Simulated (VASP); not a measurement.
ZrO2, 3 atoms in the cell. It takes space group I4/mmm (No. 139, tetragonal). The conventional cell has a = 3.653 Å, b = 3.653 Å, c = 5.013 Å, α = 90.00°, β = 90.00°, γ = 90.00°. Zr (site symmetry 4/mmm) has 8 O at 2.22 Å within 2.9 Å. Within 2.9 Å of O (site symmetry -4m2) lie 4 Zr at 2.22 Å and 6 O at 2.51 to 2.58 Å.  This cell differs from its parent crystal: strain +0.015 along x and y, -0.015 along z.

* Program: VASP 6.6.1
* Task: single point
* Functional: r2SCAN
* Potentials or basis: VASP PAW PBE potentials, release 64 (Zr_sv, O)
* Cutoff: 660 eV
* k mesh: 8 × 8 × 8
* Occupations: gaussian, width 0.05 eV
* Spin: no spin polarisation
* Dipole correction: no
* Further INCAR settings: ALGO = Normal; EDIFF = 1e-06; NBANDS = 19

Potentials or basis: VASP PAW PBE potentials, release 64 (Zr_sv, O).

Command:

```sh
$ cat potpaw_PBE.64/Zr_sv/POTCAR potpaw_PBE.64/O/POTCAR > POTCAR
$ cp INCAR.step1 INCAR
$ mpirun -np 1 vasp_std > vasp.out
$ cp INCAR.step2 INCAR
$ mpirun -np 1 vasp_std > vasp.out
```

Hardware: 1 thread of Intel(R) Xeon(R) 6975P-C (Granite Rapids) (shared host).

Estimate the wall time of this run.

It took 88 s on 1 thread of Intel(R) Xeon(R) 6975P-C (Granite Rapids) (shared host), peak memory 0.2 GiB. Counts: k points 59.
